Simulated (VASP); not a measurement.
# PtCS2 in VASP: a series of runs

PtCS2 is run at these levels: PBE+D3(BJ); tasks: single point.

Program: VASP 6.6.1. These are calculated values, not measurements. Logs are shortened: lines on timing, memory, paths and dates and some standing lists are left out, and cuts for length are marked.

**1. The cell of the first run**

The cell holds a slab with vacuum, 4 atoms: a = 3.541 Å, b = 3.541 Å, c = 19.484 Å, α = 90.00°, β = 90.00°, γ = 120.00°.

**2. Single point, PBE+D3(BJ), collinear spin**

INCAR reads:

```
SYSTEM = PtCS2
ALGO     = Normal         ! electronic algorithm
DIPOL    = 0.5 0.5 0.315
EDIFF    = 1E-6           ! SCF threshold, eV
ENCUT    = 520            ! plane-wave cutoff, eV
GGA      = PE             ! functional
GGA_COMPAT= .False.      
IDIPOL   = 3            
ISIF     = 2              ! what is computed and relaxed
ISMEAR   = 0              ! smearing method
ISPIN    = 2              ! spin polarisation
IVDW     = 12             ! dispersion correction
LASPH    = .True.         ! aspherical terms in the spheres
LCHARG   = .False.        ! write CHGCAR
LDIPOL   = .True.       
LMAXMIX  = 4              ! l up to which the mixer works
LORBIT   = 11             ! projections on sites
LREAL    = .False.        ! projectors in reciprocal space
LWAVE    = .False.        ! write WAVECAR
MAGMOM   = 0 0 0 2        ! initial moments
NBANDS   = 25             ! bands
NELM     = 200            ! most SCF steps
NELMDL   = -8           
PREC     = Accurate       ! precision mode
SIGMA    = 0.05           ! smearing width, eV
```

KPOINTS reads:

```
k-points
0
Gamma
  9 9 1
  0 0 0
```

POSCAR reads:

```
PtCS2
1.0
    3.5413052833      0.0000000000      0.0000000000
   -1.7706526417      3.0668603379      0.0000000000
    0.0000000000      0.0000000000     19.4838778560
Pt S C
1 2 1
Direct
    0.0000000000      0.0000000000      0.2690398168
    0.3333333333      0.6666666667      0.3327816928
    0.6666666667      0.3333333333      0.2052979407
    1.2222222222     -0.2222222222      0.4544207227
```

Potentials or basis: VASP PAW PBE potentials, release 64 (Pt, S, C).

Command:

```console
cat potpaw_PBE.64/Pt/POTCAR potpaw_PBE.64/S/POTCAR potpaw_PBE.64/C/POTCAR > POTCAR
mpirun -np 1 vasp_std > vasp.out
```

OUTCAR:

```text
SYSTEM = PtCS2
   EDIFF = 1E-6
   ENCUT = 520
   GGA = PE
   ISIF = 2
   ISMEAR = 0
   ISPIN = 2
   IVDW = 12
   LASPH = .True.
   LORBIT = 11
   LREAL = .False.
   NELM = 200
   NELMDL = -8
   PREC = Accurate
 IVDW          = 12

 ion  position               nearest neighbor table
   1  0.000  0.000  0.269-   2 2.39   2 2.39   2 2.39   3 2.39   3 2.39   3 2.39
   2  0.333  0.667  0.333-   1 2.39   1 2.39   1 2.39
   3  0.667  0.333  0.205-   1 2.39   1 2.39   1 2.39
   4  0.222  0.778  0.454-

  LATTYP: Found a hexagonal cell.
 ALAT       =     3.5413052833
 C/A-ratio  =     5.5018916183

  Lattice vectors:

 A1 = (   3.5413052833,   0.0000000000,   0.0000000000)
 A2 = (  -1.7706526417,   3.0668603379,   0.0000000000)
 A3 = (   0.0000000000,   0.0000000000,  19.4838778560)

Analysis of symmetry for initial positions (statically):
=====================================================================
 Subroutine PRICEL returns:
 Original cell was already a primitive cell.

 Routine SETGRP: Setting up the symmetry group for a
 hexagonal supercell.

 Subroutine GETGRP returns: Found  2 space group operations
 (whereof  2 operations were pure point group operations)
 out of a pool of 24 trial point group operations.

The static configuration has the point symmetry C_1h.

Analysis of symmetry for dynamics (positions and initial velocities):
=====================================================================
 Subroutine PRICEL returns:
 Original cell was already a primitive cell.

 Routine SETGRP: Setting up the symmetry group for a
 hexagonal supercell.

 Subroutine GETGRP returns: Found  2 space group operations
 (whereof  2 operations were pure point group operations)
 out of a pool of 24 trial point group operations.

The dynamic configuration has the point symmetry C_1h.

Analysis of structural, dynamic, and magnetic symmetry:
=====================================================================
 Subroutine PRICEL returns:
 Original cell was already a primitive cell.

 Routine SETGRP: Setting up the symmetry group for a
 hexagonal supercell.

 Subroutine GETGRP returns: Found  2 space group operations
 (whereof  2 operations were pure point group operations)
 out of a pool of 24 trial point group operations.

The overall configuration has the point symmetry C_1h.

 Subroutine INISYM returns: Found  2 space group operations
 (whereof  2 operations are pure point group operations),
 and found     1 'primitive' translations

----------------------------------------------------------------------------------------

                                     Primitive cell

  volume of cell :     211.6083

  direct lattice vectors                    reciprocal lattice vectors
     3.541305283  0.000000000  0.000000000     0.282381755  0.163033182  0.000000000
    -1.770652642  3.066860338  0.000000000     0.000000000  0.326066364  0.000000000
     0.000000000  0.000000000 19.483877856     0.000000000  0.000000000  0.051324485

  length of vectors
     3.541305283  3.541305283 19.483877856     0.326066364  0.326066364  0.051324485

  position of ions in fractional coordinates (direct lattice)
     0.000000000  0.000000000  0.269039817
     0.333333333  0.666666667  0.332781693
     0.666666667  0.333333333  0.205297941
     0.222222222  0.777777778  0.454420723

  ion indices of the primitive-cell ions
   primitive index   ion index
                 1           1
                 2           2
                 3           3
                 4           4

----------------------------------------------------------------------------------------

 KPOINTS: k-points

Automatic generation of k-mesh.
 Grid dimensions read from file:
 generate k-points for:    9    9    1

 Generating k-lattice:

  Cartesian coordinates                     Fractional coordinates (reciprocal lattice)
     0.031375751  0.018114798  0.000000000     0.111111111  0.000000000  0.000000000
     0.000000000  0.036229596  0.000000000     0.000000000  0.111111111  0.000000000
     0.000000000  0.000000000  0.051324485     0.000000000  0.000000000  1.000000000

  Length of vectors
     0.036229596  0.036229596  0.051324485

  Shift w.r.t. Gamma in fractional coordinates (k-lattice)
     0.000000000  0.000000000  0.000000000

 Subroutine IBZKPT returns following result:
 ===========================================

 Found     25 irreducible k-points:

 Following reciprocal coordinates:
            Coordinates               Weight
  0.000000  0.000000  0.000000      1.000000
  0.111111 -0.000000  0.000000      4.000000
 -0.111111  0.111111  0.000000      2.000000
  0.222222  0.000000  0.000000      4.000000
 -0.222222  0.222222  0.000000      2.000000
  0.333333  0.000000  0.000000      4.000000
[... 16 lines left out ...]
 -0.222222 -0.444444  0.000000      4.000000
  0.444444  0.333333  0.000000      4.000000
   k-points           NKPTS =     25   k-points in BZ     NKDIM =     25   number of bands    NBANDS=     25
   number of dos      NEDOS =    301   number of ions     NIONS =      4
   total plane-waves  NPLWV = 117600
   dimension x,y,z NGX =    28 NGY =   28 NGZ =  150
   dimension x,y,z NGXF=    56 NGYF=   56 NGZF=  300
   ions per type =               1   2   1
   NGX,Y,Z   is equivalent  to a cutoff of  13.14, 13.14, 12.80 a.u.
   NGXF,Y,Z  is equivalent  to a cutoff of  26.29, 26.29, 25.60 a.u.
 SYSTEM =  PtCS2
   PREC   = accura    normal or accurate (medium, high low for compatibility)
   ISTART =      0    job   : 0-new  1-cont  2-samecut
   ICHARG =      2    charge: 1-file 2-atom 10-const
   ISPIN  =      2    spin polarized calculation?
   LNONCOLLINEAR =      F non collinear calculations
   LSORBIT =      F    spin-orbit coupling
   LASPH  =      T    aspherical Exc in radial PAW
   ENCUT  =  520.0 eV  38.22 Ry    6.18 a.u.   6.58  6.58 36.23*2*pi/ulx,y,z
   NELM   =    200;   NELMIN=  2; NELMDL= -8     # of ELM steps
   EDIFF  = 0.1E-05   stopping-criterion for ELM
   LREAL  =      F    real-space projection
   EDIFFG = 0.1E-04   stopping-criterion for IOM
   NSW    =      0    number of steps for IOM
   IBRION =     -1    ionic relax: 0-MD 1-quasi-New 2-CG
   NFREE  =      0    steps in history (QN), initial steepest desc. (CG)
   ISIF   =      2    stress and relaxation
   ISYM   =      2    0-nonsym 1-usesym 2-fastsym
   POTIM  = 0.5000    time-step for ionic-motion
   TEBEG  =    0.0;   TEEND  =   0.0 temperature during run
   PSTRESS=    0.0 pullay stress
   NELECT =      26.0000    total number of electrons
   NUPDOWN=      -1.0000    fix difference up-down
   EMIN   =  10.00;   EMAX   =-10.00  energy-range for DOS
   EFERMI =   0.00;   METHOD = LEGACY
   ISMEAR =     0;   SIGMA  =   0.05  broadening in eV -4-tet -1-fermi 0-gaus
   EFERMI_NEDOS =   21; number of points for ismear=-14 and -15
   IALGO  =     38    algorithm
   IMIX   =      4    mixing-type and parameters
     AMIX     =   0.40;   BMIX     =  1.00
     AMIX_MAG =   1.60;   BMIX_MAG =  1.00
  volume/ion in A,a.u.               =      52.90       357.00
  Fermi-wavevector in a.u.,A,eV,Ry     =   0.813870  1.537991  9.012286  0.662384
  Thomas-Fermi vector in A             =   1.923674
   LORBIT       =     11    0 simple, 1 ext, 2 COOP (PROOUT), +10 PAW based schemes
   GGA     = PE    functional components
   LHFCALC =     F    Hartree Fock is set to
   AEXX    =    0.0000 exact exchange contribution
   IVDW    =    12    specifies the selected vdW correction
   LEPSILON=     F    determine dielectric tensor
   LRPA    =     F    only Hartree local field effects (RPA)
 spin polarized calculation
 Gauss-broadening in eV      SIGMA  =   0.05
  energy-cutoff  :      520.00
  volume of cell :      211.61
 maximum number of plane-waves:      5763
   NGX = 13   NGY = 13   NGZ = 73

 dipolmoment           0.000000      0.000000     -0.000025 electrons x Angstroem

 number of electron      25.9999999 magnetization       1.9989172

 dipolmoment           0.000000      0.000000      0.047323 electrons x Angstroem

 Free energy of the ion-electron system (eV)
  ---------------------------------------------------
  ext. energy  EPLUGINS =         0.00000000
  ---------------------------------------------------
  free energy    TOTEN  =       -17.61696425 eV

  energy without entropy =      -17.61357658  energy(sigma->0) =      -17.61527041

 E-fermi :  -1.4731     XC(G=0):  -4.1018

 val. band max:       -1.4766207976   @ k =   0.3333   0.2222   0.0000
 cond. band min:      -1.4546049257   @ k =  -0.2222   0.4444   0.0000
 fundamental gap:      0.0220158718
 Fermi energy:        -1.4731103047

 spin component 1

 k-point     1 :       0.0000    0.0000    0.0000
  band No.  band energies     occupation
      1     -17.2749      1.00000
      2     -15.1479      1.00000
      3     -11.2369      1.00000
      4      -8.6923      1.00000
      5      -8.6914      1.00000
      6      -8.2899      1.00000
[... 661 lines left out ...]
     24       7.3259      0.00000
     25       7.8221      0.00000

 [... further k-points ...]

 spin component 2

 k-point     1 :       0.0000    0.0000    0.0000
  band No.  band energies     occupation
      1     -17.2309      1.00000
      2     -15.0640      1.00000
      3      -9.4843      1.00000
      4      -8.6261      1.00000
      5      -8.6038      1.00000
      6      -7.8422      1.00000
[... 661 lines left out ...]
     24       7.5694      0.00000
     25       7.9860      0.00000

 [... further k-points ...]

------------------------ aborting loop because EDIFF is reached ----------------------------------------

 vacuum level on the upper side and lower side of the slab       (xc-potential included)         0.383        -0.384

 Edisp (eV)   -1.02246

 E8    (eV) :    -0.4201

  FORCE on cell =-STRESS in cart. coord.  units (eV):
  Direction    XX          YY          ZZ          XY          YZ          ZX
  --------------------------------------------------------------------------------------
  -------------------------------------------------------------------------------------
  Total      -0.06027     0.53953    -3.43378     0.51944    -0.27632     0.47857
  in kB      -0.45636     4.08498   -25.99865     3.93292    -2.09214     3.62349
  external pressure =       -7.46 kB  Pullay stress =        0.00 kB

 VOLUME and BASIS-vectors are now :
 -----------------------------------------------------------------------------
  energy-cutoff  :      520.00
  volume of cell :      211.61
      direct lattice vectors                 reciprocal lattice vectors
     3.541305283  0.000000000  0.000000000     0.282381755  0.163033182  0.000000000
    -1.770652642  3.066860338  0.000000000     0.000000000  0.326066364  0.000000000
     0.000000000  0.000000000 19.483877856     0.000000000  0.000000000  0.051324485

 POSITION                                       TOTAL-FORCE (eV/Angst)
 -----------------------------------------------------------------------------------
      0.00000      0.00000      5.24194         0.062070     -0.035836      0.435175
     -0.00000      2.04457      6.48388        -0.413663      0.238828      1.176531
      1.77065      1.02229      4.00000         0.057063     -0.032945     -0.199385
     -0.59022      2.38534      8.85388         0.294530     -0.170047     -1.412321
 -----------------------------------------------------------------------------------
    total drift:                               -0.000064      0.000037     -0.000173

  FREE ENERGIE OF THE ION-ELECTRON SYSTEM (eV)
  ---------------------------------------------------
  free  energy   TOTEN  =       -18.6394230827 eV

  energy  without entropy=      -18.6360354182  energy(sigma->0) =      -18.63772925

 vacuum level on the upper side and lower side of the slab         4.092         3.304

 total charge

# of ion       s       p       d       tot
------------------------------------------
    1        0.690   0.764   7.997   9.451
    2        1.360   2.247   0.000   3.607
    3        1.360   2.275   0.000   3.635
    4        1.048   0.947   0.000   1.995
--------------------------------------------------
tot          4.458   6.233   7.997  18.688

 magnetization (x)

# of ion       s       p       d       tot
------------------------------------------
    1        0.002   0.002   0.105   0.109
    2        0.008  -0.024   0.000  -0.017
    3        0.004   0.058   0.000   0.063
    4        0.037   0.829   0.000   0.866
--------------------------------------------------
tot          0.051   0.865   0.105   1.021
```

Wall time 11 min (1 thread of Intel Xeon 8259CL, shared host); peak memory 0.56 GiB.

What came out:

```yaml
Free_energy: -18.6394 eV
Largest_force: 1.453 eV/Å
Band_gap_on_the_k_mesh: zero (filled and empty bands overlap)
Net_moment: 2.00 μB per cell
Site_moments: Pt +0.11; S -0.02, +0.06; C +0.87 μB
Valence_electrons_inside_the_program's_atomic_spheres: Pt 9.45; S 3.61, 3.63; C 2.00
Dispersion_energy_per_atom: -0.256 eV
```

Forces in eV/Å, atoms in the order of the input:
```
Pt   0.062 -0.036  0.435
S   -0.414  0.239  1.177
S    0.057 -0.033 -0.199
C    0.295 -0.170 -1.412
```

Caveat: spin-orbit coupling is left out, which moves the levels of the heavy elements.

**3. Single point, PBE+D3(BJ), collinear spin**

INCAR reads:

```
PREC = Accurate
ENCUT = 520
EDIFF = 1E-6
ISMEAR = 0
SIGMA = 0.05
LREAL = False
LASPH = True
NELM = 200
ALGO = Normal
ISIF = 2
LWAVE = False
LCHARG = True
ISPIN = 2
MAGMOM = 0 0 0 2
LORBIT = 11
LMAXMIX = 4
LDIPOL = True
IDIPOL = 3
DIPOL = 0.5 0.5 0.331
GGA = PE
IVDW = 12
LELF = True
LVHAR = True
LVACPOTAV = True
NBANDS = 25
GGA_COMPAT = False
NELMDL = -8
```

KPOINTS reads:

```
regular mesh
0
Gamma
  9 9 1
```

POSCAR, as its differences from that of step 2:

```diff
@@ -11,2 +11,2 @@
     0.6666666667      0.3333333333      0.2052979407
-    1.2222222222     -0.2222222222      0.4544207227
+    1.2222222222     -0.2222222222      0.5160101049
```

Potentials or basis: VASP PAW PBE potentials, release 64 (Pt, S, C).

Command:

```console
cat potpaw_PBE.64/Pt/POTCAR potpaw_PBE.64/S/POTCAR potpaw_PBE.64/C/POTCAR > POTCAR
mpirun -np 1 vasp_std > vasp.out
```

It took 11 min on 1 thread of Intel Xeon 8259CL, shared host; peak memory 0.57 GiB.

Results (log left out):

| Property | Result |
| --- | --- |
| Free energy | -18.1491 eV |
| Largest force | 0.065 eV/Å |
| Band gap on the k mesh | zero (filled and empty bands overlap) |
| Net moment | 2.00 μB per cell |
| Site moments | Pt +0.01; S +0.00; C +0.96 μB |
| Valence electrons inside the program's atomic spheres | Pt 9.44; S 3.64; C 1.98 |
| Dispersion energy per atom | -0.234 eV |

Forces on the atoms (eV/Å):
```
Pt  -0.003  0.002  0.038
S    0.007 -0.004 -0.006
S    0.004 -0.002  0.033
C   -0.008  0.005 -0.064
```

Levels at points of the mesh, in eV from the Fermi level:
Spin up:
| k point | band 12 | band 13 | band 14 | band 15 | band 16 | band 17 |
| --- | --- | --- | --- | --- | --- | --- |
| (0.00, 0.00, 0.00) | -0.51 | -0.38 | 0.77 | 0.77 | 2.97 | 2.97 |
Spin down:
| k point | band 9 | band 10 | band 11 | band 12 | band 13 | band 14 | band 15 | band 16 |
| --- | --- | --- | --- | --- | --- | --- | --- | --- |
| (0.00, 0.00, 0.00) | -1.11 | -0.99 | -0.51 | -0.50 | 2.16 | 2.97 | 2.97 | 3.11 |

Caveat: spin-orbit coupling is left out, which moves the levels of the heavy elements.

The gap in the log of VASP goes by the Fermi energy; the results here count the filled bands.